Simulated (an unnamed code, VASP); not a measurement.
Sn2As3: VASP beside the unnamed code

Contents of INCAR:

```
ALGO     = Normal         # electronic algorithm
EDIFF    = 1E-6           # SCF threshold, eV
EDIFFG   = -0.04          # ionic threshold
ENCUT    = 600            # plane-wave cutoff, eV
GGA      = PE             # functional
IBRION   = 2              # ionic algorithm
ISIF     = 3              # what is computed and relaxed
ISMEAR   = 0              # smearing method
LASPH    = T              # aspherical terms in the spheres
LCHARG   = F              # write CHGCAR
LREAL    = F              # projectors in reciprocal space
LWAVE    = F              # write WAVECAR
NELM     = 100            # most SCF steps
NSW      = 90             # ionic steps
PREC     = Accurate       # precision mode
SIGMA    = 0.1            # smearing width, eV
```

KPOINTS

```
k-points
0
Gamma
  4 4 4
```

File POSCAR:

```
Sn2As3
1.0
    5.5050515614      0.0000000000      0.0000000000
    0.0000000000      3.5615442564      3.3416188407
    0.0000000000     -3.5615442564      3.3416188407
Sn As
2 3
Direct
    0.0000000000      0.4437143141      0.4437143141
    0.5000000000      0.7500000000      0.7500000000
    0.5000000000      0.2437167568      0.7562832432
    0.5000000000      0.7562832432      0.2437167568
    0.5000000000      0.2660759866      0.2660759866
```

Input for the unnamed code:

```yaml
crystal:
  lattice:
    - [5.5050515614, 0.0, 0.0]
    - [0.0, 3.5615442564, 3.3416188407]
    - [0.0, -3.5615442564, 3.3416188407]
  atoms:
    - { symbol: Sn, position: [0.0, 0.4437143141, 0.4437143141] }
    - { symbol: Sn, position: [0.5, 0.75, 0.75] }
    - { symbol: As, position: [0.5, 0.2437167568, 0.7562832432] }
    - { symbol: As, position: [0.5, 0.7562832432, 0.2437167568] }
    - { symbol: As, position: [0.5, 0.2660759866, 0.2660759866] }
basis:
  ecutwfc: 420
kpoints:
  mp_grid: { grid: [4, 4, 4] }
hamiltonian:
  xc: pbe
scf:
  occupations: { method: gaussian, width: 0.1 }
  lower_state_search: "off"
output:
  forces: true
  stress: true
  eigenvalues: true
relax:
  adjacent_minimum: "off"
  f_tol: 0.04
  max_steps: 70
  cell: { stress_tol: 0.4 }
```

Alike in both runs: task relaxation of cell and atoms; functional PBE; k mesh 4 × 4 × 4; occupations gaussian, width 0.1 eV; no spin polarisation.

|  | VASP | unnamed code |
| --- | --- | --- |
| version | VASP 6.6.1 | unnamed code |
| potentials or method | VASP PAW PBE potentials, release 64 (Sn_d, As), cutoff 600 eV | scalar-relativistic, plane waves, PAW |
| valence electrons in the cell | 43 | 73 |

|  | VASP | unnamed code | unnamed code less VASP |
| --- | --- | --- | --- |
| gap on the k mesh at the Fermi level, each at its own relaxed structure (eV) | none | none | - |
| relaxed volume (Å³/atom) | 32.78 | 32.76 | -0.019 |
| relaxed cell length with the largest relative difference (Å) | 5.029 | 5.024 | -0.0053 |

A gap of «none» marks a metal or a gap that the smearing closes. VASP's potentials hold 43 valence electrons a cell and the unnamed code's 73, so a difference there can come from the potentials and not from the codes.

Noted on VASP's run: the volume moved by over 15 %.

Cost of the runs:

- unnamed code: 5.5 min of wall time on 1 thread (processor not recorded), started by `dft run input.yaml --threads 1 --pin off --max-ram 2560MiB --backend cpu --events-out ev --progress --plain --runs-dir out`.

Each run was timed once on a host shared with other jobs, which can slow it. The unnamed code's time covers its whole relaxation, of 13 steps. The unnamed code was a development build.
